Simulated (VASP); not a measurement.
Wanted: the native input for a VASP 6.6.1 run.

```yaml
Task: single point
Functional: PBE
Potentials_or_basis: VASP PAW PBE potentials, release 64 (Si)
Cutoff: 400 eV
k_mesh: 2 × 2 × 2
Occupations: gaussian, width 0.02 eV
Spin: no spin polarisation
Dipole_correction: no
Further_INCAR_settings: ALGO = Normal; EDIFF = 1e-06; NBANDS = 48
```

The structure of Si (a cell with a defect) lies in POSCAR:

```
Si
1.0
    0.0000000000      5.4300000000      5.4300000000
    5.4300000000      0.0000000000      5.4300000000
    5.4300000000      5.4300000000      0.0000000000
Si
17
Direct
   -0.0069520777     -0.0092663861      0.0234722103
    0.1229199994      0.1211266198      0.1344654491
    0.0014909327      0.0006353502      0.5069224984
    0.1166488659      0.1158772110      0.6511921782
    0.0181532805      0.4923368470     -0.0047658734
    0.1233489407      0.6195693578      0.1340582899
    0.0015585437      0.4905526449      0.5066797896
    0.1653102761      0.6066898649      0.6207239598
    0.4942261892      0.0162218107     -0.0043829254
    0.6217885422      0.1211614766      0.1344209624
    0.4913135909      0.0006441710      0.5068878008
    0.6074048943      0.1643221297      0.6212073203
    0.4945960572      0.4923673676     -0.0047982422
    0.6508488776      0.6488098714      0.0497947867
    0.5236373372      0.5224341552      0.4305859693
    0.6076292730      0.6067000331      0.6206608355
    0.7880726271      0.7877679853      0.6364367507
```

One way to write it, as run:

INCAR

```
PREC = Accurate
ENCUT = 400
EDIFF = 1E-6
ISMEAR = 0
SIGMA = 0.02
LREAL = False
LASPH = True
NELM = 120
ALGO = Normal
ISIF = 2
LWAVE = False
LCHARG = False
GGA = PE
NBANDS = 48
GGA_COMPAT = False
```

KPOINTS

```
regular mesh
0
Gamma
  2 2 2
```

Potentials or basis: VASP PAW PBE potentials, release 64 (Si).

The run is started by

```bash
$ cat potpaw_PBE.64/Si/POTCAR > POTCAR
$ mpirun -np 1 vasp_std > vasp.out
```

It gave:

```json
{
 "Pressure": "4.3 GPa",
 "Largest force": "0.025 eV/Å",
 "Band gap on the k mesh": "zero (bands 34 and 35 overlap by 0.08 eV)"
}
```

Caveat: the k points lie up to 0.50 Å⁻¹ apart.

Wall time 2.4 min on 1 thread of Intel Xeon 8481C, on a shared host, peak memory 0.34 GiB.
